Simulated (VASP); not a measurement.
A run of VASP 6.6.1:

The input INCAR:

```
ALGO = Fast
EDIFF = 1E-7
ENCUT = 520
ISIF = 2
ISMEAR = 0
LASPH = T
LCHARG = F
LREAL = F
LWAVE = F
NBANDS = 34
NELM = 60
PREC = Accurate
SIGMA = 0.15
```

File KPOINTS:

```
k-points
0
Gamma
  10 10 10
```

Contents of POSCAR:

```
Ga
1.0
    2.2085777266     -3.7454996903      0.0000000000
    2.2085777266      3.7454996903      0.0000000000
    0.0000000000      0.0000000000      5.1049337912
Ga
4
Direct
    0.1560190462      0.8439809538      0.0845038705
    0.6560190462      0.3439809538      0.4154961295
    0.8439809538      0.1560190462      0.9154961295
    0.3439809538      0.6560190462      0.5845038705
```

Potentials or basis: VASP PAW LDA potentials, release 64 (Ga_d).

The run is started by

```bash
$ cat potpaw_LDA.64/Ga_d/POTCAR > POTCAR
$ mpirun -np 1 vasp_std > vasp.out
```

Hardware: 1 thread of Intel Xeon 8481C (shared host).

Problem. Estimate the wall time of this run.

Solution. Wall time 6.6 min on 1 thread of Intel Xeon 8481C, with other jobs on the host, peak memory 0.45 GiB. Counts: scf iterations 15, k points 186.
